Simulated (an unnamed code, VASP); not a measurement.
One calculation of B3N2, two programs

```
B N
1.0
     2.47316    0.00000    0.00000
    -1.23658    2.14182    0.00000
     0.00000    0.00000   12.42596
B N
3 2
Direct
  0.00000 0.00000 0.00000
  0.33333 0.66667 0.66769
  0.66667 0.33333 0.33231
  0.33333 0.66667 0.33236
  0.66667 0.33333 0.66764
```

Alike in both runs: functional PBE; k mesh 18 × 18 × 4; occupations gaussian, width 0.1 eV; no spin polarisation.

The unnamed code relaxed the structure, and its values are those at the end. VASP's run is a single point on that final structure, the one shown.

|  | VASP | unnamed code |
| --- | --- | --- |
| version | VASP 6.6.1 | unnamed code |
| potentials or method | VASP PAW PBE potentials, release 64 (B, N) | scalar-relativistic, plane waves, PAW |
| plane-wave cutoff (eV) | 520 | 420 |
| valence electrons in the cell | 19 | 19 |

```csv
,VASP,unnamed code,unnamed code less VASP
gap on the k mesh at the Fermi level (eV),none,none,-
pressure (GPa),0.0,0.0,-0.02
```

A gap of «none» marks a metal or a gap that the smearing closes.

Time and hardware:

|  | unnamed code | VASP |
| --- | --- | --- |
| wall time | 106 s | not given |
| run on | 1 thread | 1 core |
| processor | Arm Neoverse V1 | Intel Xeon 6975P-C (Granite Rapids) |
| launch command | `dft run input.yaml --threads 1 --pin off --max-ram 2560MiB --backend cpu --events-out ev --progress --plain --runs-dir out` | `mpirun -np 1 vasp_std > vasp.out` |

Each run was timed once on a shared host, so it is rough. The unnamed code's time covers its whole relaxation, of 13 steps. The unnamed code was a development build.
